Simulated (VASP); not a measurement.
**FeBrF: single point with HSE06**

Slab: FeBrF, a slab with vacuum.

```
Fe F Br
1.0
     3.27855    0.00000    0.00000
    -1.63928    2.83931    0.00000
     0.00000    0.00000   29.25952
Fe F Br
1 1 1
Cartesian
  0.0000 1.8929 9.0356
  1.6393 0.9464 10.2791
  1.6393 0.9464 7.6853
```

| Quantity | Value |
| --- | --- |
| Program | VASP 6.6.1 |
| Task | single point |
| Functional | HSE06 |
| Potentials or basis | VASP PAW PBE potentials, release 64 (Fe, F, Br) |
| Cutoff | 520 eV |
| k mesh | 6 × 6 × 1 |
| Occupations | gaussian, width 0.01 eV |
| Spin | no spin polarisation |

| Item | Value |
| --- | --- |
| Largest force | 1.111 eV/Å |
| Band gap on the k mesh | 3.39 eV, indirect (least direct gap 3.40 eV) |

Forces on the atoms (eV/Å):
```
Fe   0.000  0.000  1.111
F    0.000  0.000 -0.097
Br   0.000  0.000 -1.014
```

Levels at points of the mesh, in eV from the valence-band top:
```csv
k point,band 8,band 9,band 10,band 11,band 12,band 13,band 14,band 15
"(0.00, 0.00, 0.00)",-2.00,-1.01,-0.05,-0.05,3.85,3.85,5.26,6.05
"(0.50, 0.00, 0.00)",-1.94,-1.38,-0.32,-0.04,3.67,4.01,7.02,7.76
```

Wall time 30 min on 1 thread of Intel(R) Xeon(R) Platinum 8488C (Sapphire Rapids), with other jobs on the host, peak memory 0.53 GiB.

Caveat: the PAW data sets were made with another functional, which shifts forces and pressure a little. Spin polarisation is off, so any magnetic state and its effect on volume and gap are missing.
